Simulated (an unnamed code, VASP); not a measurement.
Two plane-wave programs on GeS

File POSCAR:

```
GeS
1.0
   10.6078062897      0.0000000000      0.0000000000
    0.0000000000      3.6081034440      0.0000000000
    0.0000000000      0.0000000000      4.4223353053
Ge S
4 4
Direct
    0.1250788523      0.2500000000      0.1282278075
    0.3749211477      0.7500000000      0.6282278075
    0.6250788523      0.2500000000      0.3717721925
    0.8749211477      0.7500000000      0.8717721925
    0.8472275837      0.2500000000      0.5118733852
    0.6527724163      0.7500000000      0.0118733852
    0.3472275837      0.2500000000      0.9881266148
    0.1527724163      0.7500000000      0.4881266148
```

File INCAR.step1:

```
PREC = Accurate
ENCUT = 550
ISMEAR = 0
SIGMA = 0.01
LREAL = False
LASPH = True
NELM = 120
NBANDS = 50
GGA = PE
ALGO = Normal
EDIFF = 1E-5
LWAVE = True
LCHARG = False
GGA_COMPAT = False
```

The input INCAR.step2:

```
PREC = Accurate
ENCUT = 550
EDIFF = 1E-6
ISMEAR = 0
SIGMA = 0.01
LREAL = False
LASPH = True
NELM = 120
ALGO = Normal
ISIF = 2
LWAVE = False
LCHARG = True
METAGGA = R2SCAN
LMIXTAU = True
LELF = True
LVHAR = True
NBANDS = 50
ISTART = 1
GGA_COMPAT = False
```

File KPOINTS:

```
Automatic mesh
0
Gamma
  4 8 6
```

Input for the unnamed code:

```yaml
crystal:
  lattice:
    - [10.6078062897, 0.0, 0.0]
    - [0.0, 3.608103444, 0.0]
    - [0.0, 0.0, 4.4223353053]
  atoms:
    - { symbol: Ge, position: [0.1250788523, 0.25, 0.1282278075] }
    - { symbol: Ge, position: [0.3749211477, 0.75, 0.6282278075] }
    - { symbol: Ge, position: [0.6250788523, 0.25, 0.3717721925] }
    - { symbol: Ge, position: [0.8749211477, 0.75, 0.8717721925] }
    - { symbol: S, position: [0.8472275837, 0.25, 0.5118733852] }
    - { symbol: S, position: [0.6527724163, 0.75, 0.0118733852] }
    - { symbol: S, position: [0.3472275837, 0.25, 0.9881266148] }
    - { symbol: S, position: [0.1527724163, 0.75, 0.4881266148] }
kpoints:
  mp_grid: { grid: [4, 8, 6] }
  band_path:
    path:
      - [0.0, 0.0, 0.0]
      - [0.5, 0.0, 0.0]
      - [0.5, 0.5, 0.0]
      - [0.0, 0.5, 0.0]
      - [0.0, 0.0, 0.5]
      - [0.5, 0.0, 0.5]
      - [0.5, 0.5, 0.5]
      - [0.0, 0.5, 0.5]
    npoints: 1
hamiltonian:
  xc: r2scan
scf:
  occupations: { method: fixed }
  n_extra_bands: 6
output:
  forces: true
  stress: true
  eigenvalues: true
```

Alike in both runs: task single point; functional r2SCAN; k mesh 4 × 8 × 6; no spin polarisation.

|  | VASP | unnamed code |
| --- | --- | --- |
| version | VASP 6.6.1 | unnamed code |
| potentials or method | VASP PAW PBE potentials, release 64 (Ge_d, S) | plane waves, PAW |
| plane-wave cutoff (eV) | 550 | 500 |
| occupations | gaussian, width 0.01 eV | fixed |
| valence electrons in the cell | 80 | 80 |

The unnamed code gave:

```
gap on the k mesh at the Fermi level (eV)                     : 1.30
pressure (GPa)                                                : 0.8
traceless stress, the component that is largest in VASP (GPa) : 0.09
rms of the force components (eV/Å)                            : 0.011
```

What did VASP give for the same quantities?

gap on the k mesh at the Fermi level (eV): 1.30; pressure (GPa): 0.8; traceless stress, the component that is largest in VASP (GPa): 0.12; rms of the force components (eV/Å): 0.016.

VASP's potentials were made for PBE, not for r2SCAN. Atom by atom the forces differ by 0.006 eV/Å (rms over components).

How long it took:

- unnamed code: 37 s of wall time on 2 threads of an Intel Xeon Platinum 8259CL (Skylake/Cascade Lake), started by `dft run input.yaml --threads 2 --pin off --max-ram 3686MiB --backend cpu --events-out ev --progress --plain --runs-dir out`.

Each run was timed once on a shared host, so it is rough. A time includes anything else that the run computed. The unnamed code was a development build.
